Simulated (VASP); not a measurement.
# BN (P6_3/mmc) in VASP: single point with LDA

Aim: the single point of BN with LDA.

All numbers are computed with VASP 6.6.1; they aren't measurements. Logs are shortened: lines on timing, memory, paths and dates and some standing lists are left out, and cuts for length are marked.

### 1 The cell of the first run

Symmetry: P6_3/mmc, No. 194, hexagonal system. Conventional cell: a = 2.488 Å, b = 2.488 Å, c = 6.495 Å, α = 90.00°, β = 90.00°, γ = 120.00°. Within 1.9 Å of B (site symmetry -6m2) lie 3 N at 1.44 Å. Within 1.9 Å of N (site symmetry -6m2) lie 3 B at 1.44 Å.

### 2 Single point, LDA

Input file INCAR:

```
SYSTEM = BN
PREC = Accurate
ENCUT = 600
EDIFF = 1E-6
ISMEAR = 0
SIGMA = 0.01
LREAL = Auto
LASPH = .TRUE.
NELM = 120
ALGO = Normal
ISIF = 2
LWAVE = .FALSE.
LCHARG = .TRUE.
LELF = .TRUE.
LVHAR = .TRUE.
NBANDS = 96
GGA_COMPAT = .FALSE.
```

Input file KPOINTS:

```
Automatic mesh
0
Gamma
  1 1 1
  0.25 0.25 0.25
```

Input file POSCAR:

```
BN
1.0
    7.4650312844      0.0000000000      0.0000000000
   -3.7325156422      6.4649067324      0.0000000000
    0.0000000000      0.0000000000      6.4954828762
B N
18 18
Direct
    0.1111111111      0.2222222222      0.2500000000
    0.2222222222      0.1111111111      0.7500000000
    0.1111111111      0.5555555556      0.2500000000
    0.2222222222      0.4444444444      0.7500000000
    0.1111111111      0.8888888889      0.2500000000
    0.2222222222      0.7777777778      0.7500000000
    0.4444444444      0.2222222222      0.2500000000
    0.5555555556      0.1111111111      0.7500000000
    0.4444444444      0.5555555556      0.2500000000
    0.5555555556      0.4444444444      0.7500000000
    0.4444444444      0.8888888889      0.2500000000
    0.5555555556      0.7777777778      0.7500000000
    0.7777777778      0.2222222222      0.2500000000
    0.8888888889      0.1111111111      0.7500000000
    0.7777777778      0.5555555556      0.2500000000
    0.8888888889      0.4444444444      0.7500000000
    0.7777777778      0.8888888889      0.2500000000
    0.8888888889      0.7777777778      0.7500000000
    0.1111111111      0.2222222222      0.7500000000
    0.2222222222      0.1111111111      0.2500000000
    0.1111111111      0.5555555556      0.7500000000
    0.2222222222      0.4444444444      0.2500000000
    0.1111111111      0.8888888889      0.7500000000
    0.2222222222      0.7777777778      0.2500000000
    0.4444444444      0.2222222222      0.7500000000
    0.5555555556      0.1111111111      0.2500000000
    0.4444444444      0.5555555556      0.7500000000
    0.5555555556      0.4444444444      0.2500000000
    0.4444444444      0.8888888889      0.7500000000
    0.5555555556      0.7777777778      0.2500000000
    0.7777777778      0.2222222222      0.7500000000
    0.8888888889      0.1111111111      0.2500000000
    0.7777777778      0.5555555556      0.7500000000
    0.8888888889      0.4444444444      0.2500000000
    0.7777777778      0.8888888889      0.7500000000
    0.8888888889      0.7777777778      0.2500000000
```

Potentials or basis: VASP PAW LDA potentials, release 64 (B, N).

Started as:

```sh
> cat potpaw_LDA.64/B/POTCAR potpaw_LDA.64/N/POTCAR > POTCAR
> mpirun -np 1 vasp_std > vasp.out
```

OUTCAR:

```text
SYSTEM = BN
   PREC = Accurate
   ENCUT = 600
   EDIFF = 1E-6
   ISMEAR = 0
   LREAL = Auto
   LASPH = .TRUE.
   NELM = 120
   ISIF = 2

 ion  position               nearest neighbor table
   1  0.111  0.222  0.250-  20 1.44  32 1.44  22 1.44
   2  0.222  0.111  0.750-  25 1.44  19 1.44  23 1.44
   3  0.111  0.556  0.250-  34 1.44  24 1.44  22 1.44
   4  0.222  0.444  0.750-  27 1.44  19 1.44  21 1.44
   5  0.111  0.889  0.250-  24 1.44  36 1.44  20 1.44
   6  0.222  0.778  0.750-  29 1.44  23 1.44  21 1.44
[... 28 lines left out ...]
  35  0.778  0.889  0.750-  12 1.44  18 1.44  14 1.44
  36  0.889  0.778  0.250-   5 1.44  17 1.44  15 1.44

  LATTYP: Found a hexagonal cell.
 ALAT       =     7.4650312844
 C/A-ratio  =     0.8701213202

  Lattice vectors:

 A1 = (   7.4650312844,   0.0000000000,   0.0000000000)
 A2 = (  -3.7325156422,   6.4649067324,   0.0000000000)
 A3 = (   0.0000000000,   0.0000000000,   6.4954828762)

Analysis of symmetry for initial positions (statically):
=====================================================================
 Subroutine PRICEL returns following result:

  LATTYP: Found a hexagonal cell.
 ALAT       =     2.4883437612
 C/A-ratio  =     2.6103639607

  Lattice vectors:

 A1 = (   2.4883437612,   0.0000000000,   0.0000000000)
 A2 = (  -1.2441718806,   2.1549689106,   0.0000000000)
 A3 = (   0.0000000000,   0.0000000000,   6.4954828762)

   9 primitive cells build up your supercell.

 Routine SETGRP: Setting up the symmetry group for a
 hexagonal supercell.

 Subroutine GETGRP returns: Found 24 space group operations
 (whereof 12 operations were pure point group operations)
 out of a pool of 24 trial point group operations.

The static configuration has the point symmetry D_3d.
 The point group associated with its full space group is D_6h.

Analysis of symmetry for dynamics (positions and initial velocities):
=====================================================================
 Subroutine PRICEL returns following result:

  LATTYP: Found a hexagonal cell.
 ALAT       =     2.4883437612
 C/A-ratio  =     2.6103639607

  Lattice vectors:

 A1 = (   2.4883437612,   0.0000000000,   0.0000000000)
 A2 = (  -1.2441718806,   2.1549689106,   0.0000000000)
 A3 = (   0.0000000000,   0.0000000000,   6.4954828762)

   9 primitive cells build up your supercell.

 Routine SETGRP: Setting up the symmetry group for a
 hexagonal supercell.

 Subroutine GETGRP returns: Found 24 space group operations
 (whereof 12 operations were pure point group operations)
 out of a pool of 24 trial point group operations.

The dynamic configuration has the point symmetry D_3d.
 The point group associated with its full space group is D_6h.

 Subroutine INISYM returns: Found 24 space group operations
 (whereof 12 operations are pure point group operations),
 and found     9 'primitive' translations

----------------------------------------------------------------------------------------

                                     Primitive cell

  volume of cell :      34.8308

  direct lattice vectors                    reciprocal lattice vectors
     2.488343761  0.000000000  0.000000000     0.401873734  0.232021909  0.000000000
    -1.244171881  2.154968911  0.000000000     0.000000000  0.464043818  0.000000000
     0.000000000  0.000000000  6.495482876     0.000000000  0.000000000  0.153953142

  length of vectors
     2.488343761  2.488343761  6.495482876     0.464043818  0.464043818  0.153953142

  position of ions in fractional coordinates (direct lattice)
     0.333333333  0.666666667  0.250000000
     0.666666667  0.333333333  0.750000000
     0.333333333  0.666666667  0.750000000
     0.666666667  0.333333333  0.250000000

  ion indices of the primitive-cell ions
   primitive index   ion index
                 1           1
                 2           2
                 3          19
                 4          20

----------------------------------------------------------------------------------------

 KPOINTS: Automatic mesh

Automatic generation of k-mesh.
 Grid dimensions read from file:
 generate k-points for:    1    1    1

 Generating k-lattice:

  Cartesian coordinates                     Fractional coordinates (reciprocal lattice)
     0.133957911  0.077340636  0.000000000     1.000000000 -0.000000000  0.000000000
     0.000000000  0.154681273  0.000000000     0.000000000  1.000000000  0.000000000
     0.000000000  0.000000000  0.153953142     0.000000000  0.000000000  1.000000000

  Length of vectors
     0.154681273  0.154681273  0.153953142

  Shift w.r.t. Gamma in fractional coordinates (k-lattice)
     0.250000000  0.250000000  0.250000000

 Subroutine IBZKPT returns following result:
 ===========================================

 Found      1 irreducible k-points:

 Following reciprocal coordinates:
            Coordinates               Weight
  0.250000  0.250000  0.250000     12.000000
   k-points           NKPTS =      1   k-points in BZ     NKDIM =      1   number of bands    NBANDS=     96
   number of dos      NEDOS =    301   number of ions     NIONS =     36
   total plane-waves  NPLWV = 194400
   dimension x,y,z NGX =    60 NGY =   60 NGZ =   54
   dimension x,y,z NGXF=   120 NGYF=  120 NGZF=  108
   ions per type =              18  18
   NGX,Y,Z   is equivalent  to a cutoff of  13.36, 13.36, 13.82 a.u.
   NGXF,Y,Z  is equivalent  to a cutoff of  26.72, 26.72, 27.64 a.u.
 SYSTEM =  BN
   PREC   = accura    normal or accurate (medium, high low for compatibility)
   ISTART =      0    job   : 0-new  1-cont  2-samecut
   ICHARG =      2    charge: 1-file 2-atom 10-const
   ISPIN  =      1    spin polarized calculation?
   LNONCOLLINEAR =      F non collinear calculations
   LSORBIT =      F    spin-orbit coupling
   LASPH  =      T    aspherical Exc in radial PAW
   ENCUT  =  600.0 eV  44.10 Ry    6.64 a.u.  14.91 14.91 12.97*2*pi/ulx,y,z
   NELM   =    120;   NELMIN=  2; NELMDL= -5     # of ELM steps
   EDIFF  = 0.1E-05   stopping-criterion for ELM
   LREAL  =      T    real-space projection
   EDIFFG = 0.1E-04   stopping-criterion for IOM
   NSW    =      0    number of steps for IOM
   IBRION =     -1    ionic relax: 0-MD 1-quasi-New 2-CG
   NFREE  =      0    steps in history (QN), initial steepest desc. (CG)
   ISIF   =      2    stress and relaxation
   ISYM   =      2    0-nonsym 1-usesym 2-fastsym
   POTIM  = 0.5000    time-step for ionic-motion
   TEBEG  =    0.0;   TEEND  =   0.0 temperature during run
   PSTRESS=    0.0 pullay stress
   NELECT =     144.0000    total number of electrons
   NUPDOWN=      -1.0000    fix difference up-down
   EMIN   =  10.00;   EMAX   =-10.00  energy-range for DOS
   EFERMI =   0.00;   METHOD = LEGACY
   ISMEAR =     0;   SIGMA  =   0.01  broadening in eV -4-tet -1-fermi 0-gaus
   EFERMI_NEDOS =   21; number of points for ismear=-14 and -15
   IALGO  =     38    algorithm
   IMIX   =      4    mixing-type and parameters
     AMIX     =   0.40;   BMIX     =  1.00
     AMIX_MAG =   1.60;   BMIX_MAG =  1.00
  volume/ion in A,a.u.               =       8.71        58.76
  Fermi-wavevector in a.u.,A,eV,Ry     =   1.263166  2.387038 21.709310  1.595589
  Thomas-Fermi vector in A             =   2.396537
   LORBIT       =      0    0 simple, 1 ext, 2 COOP (PROOUT), +10 PAW based schemes
   GGA     = CA    functional components
   LHFCALC =     F    Hartree Fock is set to
   AEXX    =    0.0000 exact exchange contribution
   IVDW    =     0    specifies the selected vdW correction
   LEPSILON=     F    determine dielectric tensor
   LRPA    =     F    only Hartree local field effects (RPA)
 non-spin polarized calculation
 Gauss-broadening in eV      SIGMA  =   0.01
  energy-cutoff  :      600.00
  volume of cell :      313.48
 maximum number of plane-waves:     10470
 NGX is ok and might be reduce to    60

 number of electron     144.0000009 magnetization

 Free energy of the ion-electron system (eV)
  ---------------------------------------------------
  ext. energy  EPLUGINS =         0.00000000
  ---------------------------------------------------
  free energy    TOTEN  =      -347.73782089 eV

  energy without entropy =     -347.73782089  energy(sigma->0) =     -347.73782089

 E-fermi :   2.2082     XC(G=0): -10.6982

 val. band max:        2.1582918324   @ k =   0.2500   0.2500   0.2500
 cond. band min:       6.7996939103   @ k =   0.2500   0.2500   0.2500
 fundamental gap:      4.6414020780
 Fermi energy:         2.2081835624

 k-point     1 :       0.2500    0.2500    0.2500
  band No.  band energies     occupation
      1     -14.8607      2.00000
      2     -14.6127      2.00000
      3     -14.3323      2.00000
      4     -14.3323      2.00000
      5     -14.1009      2.00000
      6     -14.1009      2.00000
[... 76 lines left out ...]
     83       8.9738      0.00000
     84       9.4773      0.00000
 [bands above 84 left out]

------------------------ aborting loop because EDIFF is reached ----------------------------------------

  FORCE on cell =-STRESS in cart. coord.  units (eV):
  Direction    XX          YY          ZZ          XY          YZ          ZX
  --------------------------------------------------------------------------------------
  -------------------------------------------------------------------------------------
  Total        2.2733238      2.2733238     -0.6017985      0.0000000      0.0000000      0.0000000
  in kB       11.6189410     11.6189410     -3.0757878      0.0000000      0.0000000      0.0000000
  external PRESSURE =       6.7206981 kB  Pullay stress =       0.0000000 kB

 VOLUME and BASIS-vectors are now :
 -----------------------------------------------------------------------------
  energy-cutoff  :      600.00
  volume of cell :      313.48
      direct lattice vectors                 reciprocal lattice vectors
     7.465031284  0.000000000  0.000000000     0.133957911  0.077340636  0.000000000
    -3.732515642  6.464906732  0.000000000     0.000000000  0.154681273  0.000000000
     0.000000000  0.000000000  6.495482876     0.000000000  0.000000000  0.153953142

 POSITION                                       TOTAL-FORCE (eV/Angst)
 -----------------------------------------------------------------------------------
      0.00000      1.43665      1.62387         0.000000     -0.000000      0.000000
      1.24417      0.71832      4.87161        -0.000000      0.000000     -0.000000
     -1.24417      3.59161      1.62387         0.000000     -0.000000      0.000000
      0.00000      2.87329      4.87161        -0.000000      0.000000     -0.000000
     -2.48834      5.74658      1.62387         0.000000     -0.000000     -0.000000
     -1.24417      5.02826      4.87161        -0.000000      0.000000     -0.000000
[... 28 lines left out ...]
      2.48834      5.74658      4.87161        -0.000000      0.000000     -0.000000
      3.73252      5.02826      1.62387         0.000000      0.000000     -0.000000
 -----------------------------------------------------------------------------------
    total drift:                               -0.000000      0.000000     -0.000000

  FREE ENERGIE OF THE ION-ELECTRON SYSTEM (eV)
  ---------------------------------------------------
  free  energy   TOTEN  =      -347.7378208880 eV

  energy  without entropy=     -347.7378208880  energy(sigma->0) =     -347.73782089
```

It took 91 s on 1 thread of Intel Xeon (Emerald Rapids), shared host; peak memory 0.33 GiB.

Results:

```
Free energy            : -347.7378 eV
Pressure               : 0.7 GPa
Band gap on the k mesh : 4.64 eV
```

Stress tensor (GPa, compression positive):
```
 1.16  0.00  0.00
 0.00  1.16  0.00
 0.00  0.00 -0.31
```

Levels at points of the mesh, in eV from the valence-band top:
```csv
k point,band 68,band 69,band 70,band 71,band 72,band 73,band 74,band 75,band 76,band 77
"(0.25, 0.25, 0.25)",-0.70,-0.40,-0.32,-0.32,0.00,4.64,4.69,4.69,5.44,5.71
```

Caveat: the k points lie up to 0.97 Å⁻¹ apart; a shifted mesh leaves out Γ, where band edges can lie. A k mesh can miss the band edges.
